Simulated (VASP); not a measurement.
# Al3Co2Ru (P4/mmm) in VASP: a series of runs, part 2 of 2

VASP 6.6.1.

## Step 3: Single point, PBE, collinear spin, ferromagnetic start

Input file INCAR:

```
ALGO = Normal ; EDIFF = 1E-6
ENCUT = 600 ; GGA = PE
GGA_COMPAT = False ; ISIF = 2
ISMEAR = 0 ; ISPIN = 2
LASPH = True ; LCHARG = True
LELF = True ; LMAXMIX = 4
LORBIT = 11 ; LREAL = False
LVHAR = True ; LWAVE = False
MAGMOM = 0 0 0 3 3 0 ; NBANDS = 34
NELM = 200 ; PREC = Accurate
SIGMA = 0.1
```

Input file KPOINTS:

```
k-points
0
Gamma
  6 6 2
```

Input file POSCAR:

```
Al3Co2Ru
1.0
    2.9212004766      0.0000000000      0.0000000000
    0.0000000000      2.9212004766      0.0000000000
    0.0000000000      0.0000000000      8.6728916561
Al Co Ru
3 2 1
Direct
    0.0000000000      0.0000000000      0.0000000000
    0.0000000000      0.0000000000      0.3276111675
    0.0000000000      0.0000000000      0.6723888325
    0.5000000000      0.5000000000      0.1602748198
    0.5000000000      0.5000000000      0.8397251802
    0.5000000000      0.5000000000      0.5000000000
```

Potentials or basis: VASP PAW PBE potentials, release 64 (Al, Co, Ru_pv).

On the command line:

```sh
> cat potpaw_PBE.64/Al/POTCAR potpaw_PBE.64/Co/POTCAR potpaw_PBE.64/Ru_pv/POTCAR > POTCAR
> mpirun -np 1 vasp_std > vasp.out
```

It took 4.1 min on 1 thread of Oxide Virtual Turin-like, shared host; peak memory 0.25 GiB.

The run converged. Its results:

| Quantity | Value |
| --- | --- |
| Free energy | -38.2083 eV |
| Pressure | -0.1 GPa |
| Largest force | 0.019 eV/Å |
| Net moment | 0.00 μB per cell |
| Valence electrons inside the program's atomic spheres | Al 0.81; Co 8.36; Ru 12.89 |

Forces in eV/Å, atoms in the order of the input:
```
Al   0.000  0.000  0.000
Al   0.000  0.000 -0.019
Al   0.000  0.000  0.019
Co   0.000  0.000  0.011
Co   0.000  0.000 -0.011
Ru   0.000  0.000  0.000
```

Levels at points of the mesh, in eV from the Fermi level:
Spin up:
| k point | band 18 | band 19 | band 20 | band 21 | band 22 | band 23 | band 24 | band 25 |
| --- | --- | --- | --- | --- | --- | --- | --- | --- |
| (0.00, 0.00, 0.00) | -0.64 | -0.34 | -0.34 | 0.50 | 0.96 | 1.78 | 5.83 | 5.83 |
| (0.50, 0.00, 0.00) | -1.31 | -1.16 | -0.94 | -0.10 | 0.13 | 0.17 | 2.22 | 4.33 |
| (0.50, 0.50, 0.00) | -0.15 | -0.13 | 1.55 | 1.55 | 1.89 | 2.01 | 2.01 | 2.35 |
| (0.00, 0.00, 0.50) | -0.64 | -0.57 | -0.57 | 0.50 | 0.84 | 3.15 | 4.42 | 6.43 |
| (0.50, 0.00, 0.50) | -1.28 | -1.26 | -0.71 | -0.21 | 0.03 | 0.20 | 1.88 | 3.78 |
| (0.50, 0.50, 0.50) | -0.13 | 0.03 | 0.03 | 0.30 | 1.89 | 2.34 | 3.08 | 3.14 |
Spin down:
```tsv
k point	band 17	band 18	band 19	band 20	band 21	band 22	band 23	band 24	band 25	band 26
(0.00, 0.00, 0.00)	-0.71	-0.64	-0.34	-0.34	0.50	0.96	1.78	5.83	5.83	6.27
(0.50, 0.00, 0.00)	-1.37	-1.31	-1.16	-0.94	-0.10	0.13	0.17	2.22	4.33	4.43
(0.50, 0.50, 0.00)	-0.71	-0.15	-0.13	1.55	1.55	1.89	2.01	2.01	2.35	2.89
(0.00, 0.00, 0.50)	-0.71	-0.64	-0.57	-0.57	0.50	0.84	3.15	4.42	6.43	6.43
(0.50, 0.00, 0.50)	-1.40	-1.28	-1.26	-0.71	-0.21	0.03	0.20	1.88	3.78	4.24
(0.50, 0.50, 0.50)	-0.15	-0.13	0.03	0.03	0.30	1.89	2.34	3.08	3.14	3.22
```

Caveat: the k points lie up to 0.36 Å⁻¹ apart; the moments typed at the start vanished in this run.

## Step 4: Single point, PBE, collinear spin, ferromagnetic start

This run uses another cell than the first one, of 13.53 Å³/atom.

Input file INCAR:

```
  PREC = Accurate
  ENCUT = 600
  EDIFF = 1E-6
  ISMEAR = 0
  SIGMA = 0.1
  LREAL = F
  LASPH = T
  NELM = 200
  ALGO = Normal
  ISIF = 2
  LWAVE = F
  LCHARG = F
  ISPIN = 2
  MAGMOM = 0 0 0 3 3 0
  LORBIT = 11
  LMAXMIX = 4
  GGA = PE
  NBANDS = 34
  GGA_COMPAT = F
```

Input file KPOINTS:

```
regular mesh
0
Gamma
  6 6 2
```

Input file POSCAR:

```
Al3Co2Ru
1.0
    3.0019366300      0.0000000000      0.0000000000
    0.0000000000      3.0019366300      0.0000000000
    0.0000000000      0.0000000000      9.0058099000
Al Co Ru
3 2 1
Direct
    0.0000000000      0.0000000000      0.0000000000
    0.0000000000      0.0000000000      0.3333333300
    0.0000000000      0.0000000000      0.6666666700
    0.5000000000      0.5000000000      0.1666666700
    0.5000000000      0.5000000000      0.8333333300
    0.5000000000      0.5000000000      0.5000000000
```

On the command line:

```sh
> cat potpaw_PBE.64/Al/POTCAR potpaw_PBE.64/Co/POTCAR potpaw_PBE.64/Ru_pv/POTCAR > POTCAR
> mpirun -np 1 vasp_std > vasp.out
```

Run time: 4.4 min. Hardware: 1 thread of Oxide Virtual Turin-like, shared host; peak memory 0.25 GiB.

Results (log left out):

* Free energy: -37.8423 eV
* Pressure: -13.6 GPa
* Largest force: 0.373 eV/Å
* Net moment: 0.00 μB per cell
* Valence electrons inside the program's atomic spheres: Al 0.75, 0.77 (each value once); Co 8.19; Ru 12.78

Forces in eV/Å, atoms in the order of the input:
```
Al   0.000  0.000  0.000
Al   0.000  0.000 -0.117
Al   0.000  0.000  0.117
Co   0.000  0.000 -0.373
Co   0.000  0.000  0.373
Ru   0.000  0.000  0.000
```

Stress tensor (GPa, compression positive):
```
-12.89   0.00   0.00
  0.00 -12.89   0.00
  0.00   0.00 -14.98
```

Levels at points of the mesh, in eV from the Fermi level:
Spin up:
```
           k point  band 18  band 19  band 20  band 21  band 22  band 23  band 24  band 25
(0.00, 0.00, 0.00)    -0.48    -0.31    -0.31     0.39     0.63     1.65     5.58     5.58
(0.50, 0.00, 0.00)    -1.11    -0.91    -0.84    -0.10     0.16     0.21     1.97     3.75
(0.50, 0.50, 0.00)    -0.07    -0.05     1.61     1.61     1.65     1.85     1.85     2.24
(0.00, 0.00, 0.50)    -0.49    -0.49    -0.48     0.39     0.61     2.96     3.72     6.21
(0.50, 0.00, 0.50)    -1.06    -1.05    -0.61    -0.19     0.06     0.23     1.67     3.29
(0.50, 0.50, 0.50)    -0.05     0.00     0.00     0.27     1.65     2.22     2.71     2.82
```
Spin down:
| k point | band 17 | band 18 | band 19 | band 20 | band 21 | band 22 | band 23 | band 24 | band 25 | band 26 |
| --- | --- | --- | --- | --- | --- | --- | --- | --- | --- | --- |
| (0.00, 0.00, 0.00) | -0.53 | -0.48 | -0.31 | -0.31 | 0.39 | 0.63 | 1.65 | 5.58 | 5.58 | 5.60 |
| (0.50, 0.00, 0.00) | -1.14 | -1.11 | -0.91 | -0.84 | -0.10 | 0.16 | 0.21 | 1.97 | 3.75 | 3.80 |
| (0.50, 0.50, 0.00) | -0.55 | -0.06 | -0.05 | 1.61 | 1.61 | 1.65 | 1.85 | 1.85 | 2.24 | 2.72 |
| (0.00, 0.00, 0.50) | -0.52 | -0.49 | -0.49 | -0.48 | 0.39 | 0.61 | 2.96 | 3.72 | 6.21 | 6.21 |
| (0.50, 0.00, 0.50) | -1.21 | -1.06 | -1.05 | -0.61 | -0.19 | 0.06 | 0.23 | 1.67 | 3.29 | 3.54 |
| (0.50, 0.50, 0.50) | -0.05 | -0.05 | 0.00 | 0.00 | 0.27 | 1.65 | 2.22 | 2.71 | 2.82 | 3.07 |

Caveat: the cell stands under tension; the moments typed at the start vanished in this run.

## Step 5: Relaxation of cell and atoms, PBE

Input file INCAR:

```
SYSTEM = Al3Co2Ru
  ALGO = Normal
  EDIFF = 1E-7
  EDIFFG = -0.01
  ENCUT = 600
  GGA = PE
  GGA_COMPAT = .False.
  IBRION = 2
  ISIF = 3
  ISMEAR = 0
  LASPH = .True.
  LCHARG = .False.
  LREAL = .False.
  LWAVE = .False.
  NELM = 120
  NELMIN = 4
  NSW = 100
  PREC = Accurate
  SIGMA = 0.1
```

Input file KPOINTS:

```
k-points
0
Gamma
  12 12 6
  0 0 0
```

Input file POSCAR:

```
Al3Co2Ru
1.0
    2.9212004766      0.0000000000      0.0000000000
    0.0000000000      2.9212004766      0.0000000000
    0.0000000000      0.0000000000      8.6728916561
Al Co Ru
3 2 1
Direct
    0.0000000000      0.0000000000      0.0000000000
    0.0000000000      0.0000000000      0.3276111675
    0.0000000000      0.0000000000      0.6723888325
    0.5000000000      0.5000000000      0.1602748198
    0.5000000000      0.5000000000      0.8397251802
    0.5000000000      0.5000000000      0.5000000000
```

On the command line:

```sh
> cat potpaw_PBE.64/Al/POTCAR potpaw_PBE.64/Co/POTCAR potpaw_PBE.64/Ru_pv/POTCAR > POTCAR
> mpirun -np 1 vasp_std > vasp.out
```

Wall time 25 min (1 thread of Oxide Virtual Turin-like, shared host); peak memory 0.37 GiB.

It converged, with:

```
Free energy                           : -38.2098 eV
Relaxed volume                        : 12.31 Å³/atom
Relaxed cell                          : a = 2.913 Å, b = 2.913 Å, c = 8.705 Å, α = 90.00°, β = 90.00°, γ = 90.00°
Space group after relaxing (to 0.1 Å) : P4/mmm (No. 123)
Energy gained by relaxing             : 0.6 meV/atom
Ionic steps                           : 6
Pressure after relaxing               : 0.0 GPa
Largest force after relaxing          : 0.003 eV/Å
Band gap on the k mesh                : zero (an odd number of electrons rules out a gap without spin polarisation)
```

Forces in eV/Å, atoms in the order of the input:
```
Al   0.000  0.000  0.000
Al   0.000  0.000 -0.003
Al   0.000  0.000  0.003
Co   0.000  0.000 -0.002
Co   0.000  0.000  0.002
Ru   0.000  0.000  0.000
```

The path:
```tsv
step	energy change (eV)	largest force (eV/Å)	pressure (GPa)	volume (Å³)
1	0.0000	0.1613	-0.12	74.01
2	-0.0026	0.0750	0.03	73.91
3	-0.0032	0.0328	0.14	73.84
4	-0.0033	0.0155	-0.19	73.96
5	-0.0033	0.0209	-0.09	73.92
6	-0.0034	0.0031	-0.01	73.89
```

Final structure:
```cif
data_structure
_symmetry_space_group_name_H-M 'P 1'
_symmetry_Int_Tables_number 1
_cell_length_a 2.9134
_cell_length_b 2.9134
_cell_length_c 8.7047
_cell_angle_alpha 90.000
_cell_angle_beta 90.000
_cell_angle_gamma 90.000
_cell_volume 73.89
loop_
_atom_site_label
_atom_site_type_symbol
_atom_site_fract_x
_atom_site_fract_y
_atom_site_fract_z
_atom_site_occupancy
Al1 Al 0.00000 0.00000 0.00000 1
Al2 Al 0.00000 0.00000 0.32590 1
Al3 Al 0.00000 0.00000 0.67410 1
Co1 Co 0.50000 0.50000 0.16032 1
Co2 Co 0.50000 0.50000 0.83968 1
Ru1 Ru 0.50000 0.50000 0.50000 1
```

Levels at points of the mesh, in eV from the Fermi level:
| k point | band 18 | band 19 | band 20 | band 21 | band 22 | band 23 | band 24 |
| --- | --- | --- | --- | --- | --- | --- | --- |
| (0.00, 0.00, 0.00) | -0.61 | -0.36 | -0.36 | 0.47 | 0.92 | 1.70 | 5.88 |
| (0.50, 0.00, 0.00) | -1.33 | -1.14 | -0.94 | -0.12 | 0.16 | 0.20 | 2.18 |
| (0.50, 0.50, 0.00) | -0.12 | -0.10 | 1.51 | 1.51 | 1.84 | 2.02 | 2.02 |
| (0.00, 0.00, 0.50) | -0.62 | -0.59 | -0.59 | 0.47 | 0.79 | 3.04 | 4.32 |
| (0.50, 0.00, 0.50) | -1.27 | -1.27 | -0.70 | -0.24 | 0.05 | 0.23 | 1.84 |
| (0.50, 0.50, 0.50) | -0.10 | 0.03 | 0.03 | 0.30 | 1.84 | 2.38 | 3.10 |

Caveat: the run has no spin polarisation. Spin polarisation is off, so any magnetic state and its effect on volume and gap are missing.
